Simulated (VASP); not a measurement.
# Zn2CdTe2Se (an interface model) in VASP: notebook

Runs on Zn2CdTe2Se (an interface model). Level: PBEsol. Tasks: single point.

Program: VASP 6.6.1. These are calculated values, not measurements. Logs are shortened: lines on timing, memory, paths and dates and some standing lists are left out, and cuts for length are marked.

## 1. The cell of the first run

The cell holds layers of an interface, 12 atoms: a = 4.299 Å, b = 6.080 Å, c = 12.839 Å, α = 90.00°, β = 90.00°, γ = 90.00°.

## 2. Single point, PBEsol

The input, INCAR:

```
SYSTEM = Zn2CdTe2Se
PREC = Accurate ; ENCUT = 400
EDIFF = 1E-6 ; ISMEAR = -1
SIGMA = 0.05 ; LREAL = .False.
LASPH = .True. ; NELM = 120
ALGO = Normal ; ISIF = 2
LWAVE = .False. ; LCHARG = .False.
GGA = PS ; NBANDS = 66
GGA_COMPAT = .False.
```

The input, KPOINTS:

```
Automatic mesh
0
Gamma
  6 4 2
  0 0 0
```

The input, POSCAR:

```
Zn2CdTe2Se
1.0
    3.0400000000     -3.0400000000      0.0000000000
    0.0000000000      0.0000000000      6.0800000000
   -9.0786710948     -9.0786710948      0.0000000000
Zn Cd Te Se
4 2 4 2
Direct
    0.0000000000      0.0121730000      0.6648320000
    0.0000000000      0.0106460000      0.3317000000
    0.5000000000      0.5121710000      0.5027390000
    0.5000000000      0.5106490000      0.8358690000
    0.0000000000      0.9765400000      0.0023150000
    0.5000000000      0.4765390000      0.1652540000
    0.0000000000      0.2628340000      0.4983560000
    0.0000000000      0.2626360000      0.8312810000
    0.5000000000      0.7626310000      0.3362880000
    0.5000000000      0.7628370000      0.6692120000
    0.0000000000      0.2251710000      0.1710520000
    0.5000000000      0.7251730000      0.9965170000
```

Potentials or basis: VASP PAW PBE potentials, release 64 (Zn, Cd, Te, Se).

Command:

```sh
> cat potpaw_PBE.64/Zn/POTCAR potpaw_PBE.64/Cd/POTCAR potpaw_PBE.64/Te/POTCAR potpaw_PBE.64/Se/POTCAR > POTCAR
> mpirun -np 1 vasp_std > vasp.out
```

OUTCAR:

```text
SYSTEM = Zn2CdTe2Se
   PREC = Accurate
   ENCUT = 400
   EDIFF = 1E-6
   ISMEAR = -1
   LREAL = .False.
   LASPH = .True.
   NELM = 120
   ISIF = 2
   GGA = PS

 ion  position               nearest neighbor table
   1  0.000  0.012  0.665-   8 2.62   7 2.63  10 2.63  10 2.63
   2  0.000  0.011  0.332-  11 2.44   9 2.63   9 2.63   7 2.63
   3  0.500  0.512  0.503-   9 2.62  10 2.63   7 2.63   7 2.63
   4  0.500  0.511  0.836-  12 2.44   8 2.63   8 2.63  10 2.63
   5  0.000  0.977  0.002-  12 2.64  12 2.64  11 2.64   8 2.80
   6  0.500  0.477  0.165-  11 2.64  11 2.64  12 2.64   9 2.80
   7  0.000  0.263  0.498-   1 2.63   3 2.63   3 2.63   2 2.63
   8  0.000  0.263  0.831-   1 2.62   4 2.63   4 2.63   5 2.80
   9  0.500  0.763  0.336-   3 2.62   2 2.63   2 2.63   6 2.80
  10  0.500  0.763  0.669-   3 2.63   1 2.63   1 2.63   4 2.63
  11  0.000  0.225  0.171-   2 2.44   6 2.64   6 2.64   5 2.64
  12  0.500  0.725  0.997-   4 2.44   5 2.64   5 2.64   6 2.64

  LATTYP: Found a simple orthorhombic cell.
 ALAT       =     4.2992092296
 B/A-ratio  =     1.4142135624
 C/A-ratio  =     2.9864049654

  Lattice vectors:

 A1 = (   3.0400000000,  -3.0400000000,   0.0000000000)
 A2 = (   0.0000000000,   0.0000000000,   6.0800000000)
 A3 = (  -9.0786710948,  -9.0786710948,   0.0000000000)

Analysis of symmetry for initial positions (statically):
=====================================================================
 Subroutine PRICEL returns:
 Original cell was already a primitive cell.

 Routine SETGRP: Setting up the symmetry group for a
 simple orthorhombic supercell.

 Subroutine GETGRP returns: Found  4 space group operations
 (whereof  2 operations were pure point group operations)
 out of a pool of  8 trial point group operations.

The static configuration has the point symmetry C_1h.
 The point group associated with its full space group is C_2v.

Analysis of symmetry for dynamics (positions and initial velocities):
=====================================================================
 Subroutine PRICEL returns:
 Original cell was already a primitive cell.

 Routine SETGRP: Setting up the symmetry group for a
 simple orthorhombic supercell.

 Subroutine GETGRP returns: Found  4 space group operations
 (whereof  2 operations were pure point group operations)
 out of a pool of  8 trial point group operations.

The dynamic configuration has the point symmetry C_1h.
 The point group associated with its full space group is C_2v.

 Subroutine INISYM returns: Found  4 space group operations
 (whereof  2 operations are pure point group operations),
 and found     1 'primitive' translations

----------------------------------------------------------------------------------------

                                     Primitive cell

  volume of cell :     335.6058

  direct lattice vectors                    reciprocal lattice vectors
     3.040000000 -3.040000000  0.000000000     0.164473684 -0.164473684  0.000000000
     0.000000000  0.000000000  6.080000000     0.000000000  0.000000000  0.164473684
    -9.078671095 -9.078671095  0.000000000    -0.055074140 -0.055074140  0.000000000

  length of vectors
     4.299209230  6.080000000 12.839179791     0.232600915  0.164473684  0.077886595

  position of ions in fractional coordinates (direct lattice)
     0.000000000  0.012173000  0.664832000
     0.000000000  0.010646000  0.331700000
     0.500000000  0.512171000  0.502739000
     0.500000000  0.510649000  0.835869000
     0.000000000  0.976540000  0.002315000
     0.500000000  0.476539000  0.165254000
     0.000000000  0.262834000  0.498356000
     0.000000000  0.262636000  0.831281000
     0.500000000  0.762631000  0.336288000
     0.500000000  0.762837000  0.669212000
     0.000000000  0.225171000  0.171052000
     0.500000000  0.725173000  0.996517000

  ion indices of the primitive-cell ions
   primitive index   ion index
                 1           1
                 2           2
                 3           3
                 4           4
                 5           5
                 6           6
                 7           7
                 8           8
                 9           9
                10          10
                11          11
                12          12

----------------------------------------------------------------------------------------

 KPOINTS: Automatic mesh

Automatic generation of k-mesh.
 Grid dimensions read from file:
 generate k-points for:    6    4    2

 Generating k-lattice:

  Cartesian coordinates                     Fractional coordinates (reciprocal lattice)
     0.027412281 -0.027412281  0.000000000     0.166666667  0.000000000  0.000000000
     0.000000000  0.000000000  0.041118421     0.000000000  0.250000000  0.000000000
    -0.027537070 -0.027537070  0.000000000     0.000000000  0.000000000  0.500000000

  Length of vectors
     0.038766819  0.041118421  0.038943298

  Shift w.r.t. Gamma in fractional coordinates (k-lattice)
     0.000000000  0.000000000  0.000000000

 Subroutine IBZKPT returns following result:
 ===========================================

 Found     24 irreducible k-points:

 Following reciprocal coordinates:
            Coordinates               Weight
  0.000000  0.000000  0.000000      1.000000
  0.166667  0.000000  0.000000      2.000000
  0.333333  0.000000  0.000000      2.000000
  0.500000  0.000000  0.000000      1.000000
  0.000000  0.250000  0.000000      2.000000
  0.166667  0.250000  0.000000      4.000000
[... 16 lines left out ...]
  0.333333  0.500000  0.500000      2.000000
  0.500000  0.500000  0.500000      1.000000
   k-points           NKPTS =     24   k-points in BZ     NKDIM =     24   number of bands    NBANDS=     66
   number of dos      NEDOS =    301   number of ions     NIONS =     12
   total plane-waves  NPLWV =  94080
   dimension x,y,z NGX =    28 NGY =   40 NGZ =   84
   dimension x,y,z NGXF=    56 NGYF=   80 NGZF=  168
   ions per type =               4   2   4   2
   NGX,Y,Z   is equivalent  to a cutoff of  10.83, 10.94, 10.88 a.u.
   NGXF,Y,Z  is equivalent  to a cutoff of  21.65, 21.87, 21.75 a.u.
 SYSTEM =  Zn2CdTe2Se
   PREC   = accura    normal or accurate (medium, high low for compatibility)
   ISTART =      0    job   : 0-new  1-cont  2-samecut
   ICHARG =      2    charge: 1-file 2-atom 10-const
   ISPIN  =      1    spin polarized calculation?
   LNONCOLLINEAR =      F non collinear calculations
   LSORBIT =      F    spin-orbit coupling
   LASPH  =      T    aspherical Exc in radial PAW
   ENCUT  =  400.0 eV  29.40 Ry    5.42 a.u.   7.01  9.91 20.94*2*pi/ulx,y,z
   NELM   =    120;   NELMIN=  2; NELMDL= -5     # of ELM steps
   EDIFF  = 0.1E-05   stopping-criterion for ELM
   LREAL  =      F    real-space projection
   EDIFFG = 0.1E-04   stopping-criterion for IOM
   NSW    =      0    number of steps for IOM
   IBRION =     -1    ionic relax: 0-MD 1-quasi-New 2-CG
   NFREE  =      0    steps in history (QN), initial steepest desc. (CG)
   ISIF   =      2    stress and relaxation
   ISYM   =      2    0-nonsym 1-usesym 2-fastsym
   POTIM  = 0.5000    time-step for ionic-motion
   TEBEG  =    0.0;   TEEND  =   0.0 temperature during run
   PSTRESS=    0.0 pullay stress
   NELECT =     108.0000    total number of electrons
   NUPDOWN=      -1.0000    fix difference up-down
   EMIN   =  10.00;   EMAX   =-10.00  energy-range for DOS
   EFERMI =   0.00;   METHOD = LEGACY
   ISMEAR =    -1;   SIGMA  =   0.05  broadening in eV -4-tet -1-fermi 0-gaus
   EFERMI_NEDOS =   21; number of points for ismear=-14 and -15
   IALGO  =     38    algorithm
   IMIX   =      4    mixing-type and parameters
     AMIX     =   0.40;   BMIX     =  1.00
     AMIX_MAG =   1.60;   BMIX_MAG =  1.00
  volume/ion in A,a.u.               =      27.97       188.73
  Fermi-wavevector in a.u.,A,eV,Ry     =   1.121862  2.120013 17.123957  1.258575
  Thomas-Fermi vector in A             =   2.258519
   LORBIT       =      0    0 simple, 1 ext, 2 COOP (PROOUT), +10 PAW based schemes
   GGA     = PS    functional components
   LHFCALC =     F    Hartree Fock is set to
   AEXX    =    0.0000 exact exchange contribution
   IVDW    =     0    specifies the selected vdW correction
   LEPSILON=     F    determine dielectric tensor
   LRPA    =     F    only Hartree local field effects (RPA)
 non-spin polarized calculation
  energy-cutoff  :      400.00
  volume of cell :      335.61
 maximum number of plane-waves:      6160
   NGX = 15   NGY = 19   NGZ = 41

 number of electron     108.0000030 magnetization

 Free energy of the ion-electron system (eV)
  ---------------------------------------------------
  ext. energy  EPLUGINS =         0.00000000
  ---------------------------------------------------
  free energy    TOTEN  =       -36.06833012 eV

  energy without entropy =      -36.06831179  energy(sigma->0) =      -36.06832095

 E-fermi :   2.9459     XC(G=0):  -9.1779

 val. band max:        2.5255571687   @ k =   0.0000   0.0000   0.0000
 cond. band min:       3.3286120278   @ k =   0.0000   0.0000   0.0000
 fundamental gap:      0.8030548591
 Fermi energy:         2.9459380614

 k-point     1 :       0.0000    0.0000    0.0000
  band No.  band energies     occupation
      1     -10.4461      2.00000
      2     -10.1933      2.00000
      3      -9.0998      2.00000
      4      -8.6840      2.00000
      5      -8.2689      2.00000
      6      -8.1050      2.00000
[... 58 lines left out ...]
     65       7.3562      0.00000
     66       7.4168      0.00000

 k-point     2 :       0.1667    0.0000    0.0000
  band No.  band energies     occupation
      1     -10.3921      2.00000
      2     -10.1725      2.00000
      3      -8.9823      2.00000
      4      -8.5934      2.00000
      5      -8.2205      2.00000
      6      -8.0931      2.00000
[... 58 lines left out ...]
     65       7.3844      0.00000
     66       7.6080      0.00000

 k-point     3 :       0.3333    0.0000    0.0000
  band No.  band energies     occupation
      1     -10.2702      2.00000
      2     -10.1430      2.00000
      3      -8.6779      2.00000
      4      -8.3760      2.00000
      5      -8.1386      2.00000
      6      -8.1238      2.00000
[... 1438 lines left out ...]
     65       7.7177      0.00000
     66       7.7178      0.00000

 k-point    24 :       0.5000    0.5000    0.5000
  band No.  band energies     occupation
      1     -10.1662      2.00000
      2     -10.1662      2.00000
      3      -8.3222      2.00000
      4      -8.3222      2.00000
      5      -8.1515      2.00000
      6      -8.1515      2.00000
[... 58 lines left out ...]
     65       7.5055      0.00000
     66       7.5056      0.00000

------------------------ aborting loop because EDIFF is reached ----------------------------------------

  FORCE on cell =-STRESS in cart. coord.  units (eV):
  Direction    XX          YY          ZZ          XY          YZ          ZX
  --------------------------------------------------------------------------------------
  -------------------------------------------------------------------------------------
  Total       -0.2271037     -0.2271037     -0.2780982      0.0821639      0.0000000      0.0000000
  in kB       -1.0841899     -1.0841899     -1.3276369      0.3922492      0.0000000      0.0000000
  external PRESSURE =      -1.1653389 kB  Pullay stress =       0.0000000 kB

 VOLUME and BASIS-vectors are now :
 -----------------------------------------------------------------------------
  energy-cutoff  :      400.00
  volume of cell :      335.61
      direct lattice vectors                 reciprocal lattice vectors
     3.040000000 -3.040000000  0.000000000     0.164473684 -0.164473684  0.000000000
     0.000000000  0.000000000  6.080000000     0.000000000  0.000000000  0.164473684
    -9.078671095 -9.078671095  0.000000000    -0.055074140 -0.055074140  0.000000000

 POSITION                                       TOTAL-FORCE (eV/Angst)
 -----------------------------------------------------------------------------------
     -6.03579     -6.03579      0.07401         0.004399      0.004399     -0.005344
     -3.01140     -3.01140      0.06473        -0.002718     -0.002718      0.000570
     -3.04420     -6.08420      3.11400        -0.004399     -0.004399     -0.005344
     -6.06858     -9.10858      3.10475         0.002718      0.002718      0.000570
     -0.02102     -0.02102      5.93736         0.010770      0.010770      0.009918
      0.01971     -3.02029      2.89736        -0.010770     -0.010770      0.009918
     -4.52441     -4.52441      1.59803         0.001557      0.001557      0.003297
     -7.54693     -7.54693      1.59683        -0.003228     -0.003228      0.005726
     -1.53305     -4.57305      4.63680         0.003228      0.003228      0.005726
     -4.55556     -7.59556      4.63805        -0.001557     -0.001557      0.003297
     -1.55292     -1.55292      1.36904        -0.008704     -0.008704     -0.014167
     -7.52705    -10.56705      4.40905         0.008704      0.008704     -0.014167
 -----------------------------------------------------------------------------------
    total drift:                                0.000528      0.000528     -0.003951

  FREE ENERGIE OF THE ION-ELECTRON SYSTEM (eV)
  ---------------------------------------------------
  free  energy   TOTEN  =       -36.0683301179 eV

  energy  without entropy=      -36.0683117856  energy(sigma->0) =      -36.06832095
```

It took 3.8 min on 1 thread of Intel Xeon Platinum 8559C (Emerald Rapids), shared host; peak memory 0.49 GiB.

What came out:

```
Free energy            : -36.0683 eV
Pressure               : -0.1 GPa
Largest force          : 0.019 eV/Å
Band gap on the k mesh : 0.80 eV
```

Forces in eV/Å, atoms in the order of the input:
```
Zn   0.004  0.004 -0.005
Zn  -0.003 -0.003  0.001
Zn  -0.004 -0.004 -0.005
Zn   0.003  0.003  0.001
Cd   0.011  0.011  0.010
Cd  -0.011 -0.011  0.010
Te   0.002  0.002  0.003
Te  -0.003 -0.003  0.006
Te   0.003  0.003  0.006
Te  -0.002 -0.002  0.003
Se  -0.009 -0.009 -0.014
Se   0.009  0.009 -0.014
```

Levels at points of the mesh, in eV from the valence-band top:
```csv
k point,band 52,band 53,band 54,band 55,band 56,band 57
"(0.00, 0.00, 0.00)",-0.12,-0.07,0.00,0.80,2.37,2.53
"(0.50, 0.00, 0.00)",-2.07,-0.96,-0.96,2.62,2.62,2.84
"(0.00, 0.50, 0.00)",-1.05,-0.91,-0.91,2.03,2.03,2.39
"(0.50, 0.50, 0.00)",-0.95,-0.93,-0.93,1.84,1.84,3.86
"(0.00, 0.00, 0.50)",-0.34,-0.25,-0.02,1.79,2.14,2.46
"(0.50, 0.00, 0.50)",-1.68,-1.44,-1.44,2.38,2.38,2.50
"(0.00, 0.50, 0.50)",-0.92,-0.88,-0.88,1.75,1.75,2.87
"(0.50, 0.50, 0.50)",-1.32,-1.09,-1.09,2.77,2.77,2.84
```

Caveat: the PAW data sets were made with another functional, which shifts forces and pressure a little; spin-orbit coupling is left out, which moves the levels of the heavy elements.

(Part 1 of 2 ends here.)
